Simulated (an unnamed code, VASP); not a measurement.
Two plane-wave programs on Li7Sb

INCAR

```
  PREC = Accurate
  ENCUT = 600
  EDIFF = 1E-7
  ISMEAR = 0
  SIGMA = 0.1
  LREAL = F
  LASPH = T
  NELM = 100
  ALGO = Normal
  ISIF = 3
  LWAVE = F
  LCHARG = F
  GGA = PE
  IBRION = 2
  NSW = 90
  EDIFFG = -0.04
```

The input KPOINTS:

```
Automatic mesh
0
Gamma
  4 4 4
```

The input POSCAR:

```
Li7Sb
1.0
    3.0234206300     -4.4138414100      0.0000000000
    3.0234206300      4.4138414100      0.0000000000
   -2.9984993100      0.0000000000      4.5993762100
Li Sb
7 1
Direct
    0.0000000000      0.5000000000      0.0000000000
    0.5000000000      0.0000000000      0.0000000000
    0.5525364000      0.9298193800      0.3307163400
    0.0701806200      0.4474636000      0.6692836600
    0.4474636000      0.0701806200      0.6692836600
    0.9298193800      0.5525364000      0.3307163400
    0.5000000000      0.5000000000      0.5000000000
    0.0000000000      0.0000000000      0.0000000000
```

Input for the unnamed code:

```yaml
crystal:
  lattice:
    - [3.02342063, -4.41384141, 0.0]
    - [3.02342063, 4.41384141, 0.0]
    - [-2.99849931, 0.0, 4.59937621]
  atoms:
    - { symbol: Li, position: [0.0, 0.5, 0.0] }
    - { symbol: Li, position: [0.5, 0.0, 0.0] }
    - { symbol: Li, position: [0.5525364, 0.92981938, 0.33071634] }
    - { symbol: Li, position: [0.07018062, 0.4474636, 0.66928366] }
    - { symbol: Li, position: [0.4474636, 0.07018062, 0.66928366] }
    - { symbol: Li, position: [0.92981938, 0.5525364, 0.33071634] }
    - { symbol: Li, position: [0.5, 0.5, 0.5] }
    - { symbol: Sb, position: [0.0, 0.0, 0.0] }
basis:
  ecutwfc: 420
kpoints:
  mp_grid: { grid: [4, 4, 4] }
hamiltonian:
  xc: pbe
scf:
  occupations: { method: gaussian, width: 0.1 }
  lower_state_search: "off"
output:
  forces: true
  stress: true
  eigenvalues: true
relax:
  adjacent_minimum: "off"
  f_tol: 0.04
  max_steps: 70
  cell: { stress_tol: 0.4 }
```

Alike in both runs: task relaxation of cell and atoms; functional PBE; k mesh 4 × 4 × 4; occupations gaussian, width 0.1 eV; no spin polarisation.

|  | VASP | unnamed code |
| --- | --- | --- |
| version | VASP 6.6.1 | unnamed code |
| potentials or method | VASP PAW PBE potentials, release 64 (Li_sv, Sb), cutoff 600 eV | scalar-relativistic, plane waves, PAW |
| valence electrons in the cell | 26 | 36 |

```tsv
	VASP	unnamed code	unnamed code less VASP
gap on the k mesh at the Fermi level, each at its own relaxed structure (eV)	none	none	-
relaxed volume (Å³/atom)	17.70	21.45	+3.752
relaxed cell length with the largest relative difference (Å)	5.580	6.825	+1.2442
```

A gap of «none» marks a metal or a gap that the smearing closes. One of these differences is far larger than is usual between the two programs; its cause wasn't traced. VASP's potentials hold 26 valence electrons a cell and the unnamed code's 36, so a difference there can come from the potentials and not from the codes.

Neither program's run includes spin-orbit coupling. Noted on VASP's run: the cutoff is short for stress, so the pressure is rough; the volume moved by over 15 %.

Run times:

- unnamed code: 116 s of wall time on 1 thread of an Arm Neoverse V1, started by `dft run input.yaml --threads 1 --pin off --max-ram 2560MiB --backend cpu --events-out ev --progress --plain --runs-dir out`.

Each run was timed once on a shared host, so it is rough. The unnamed code's time covers its whole relaxation, of 21 steps. The unnamed code was a development build. These times show the scale of the cost.
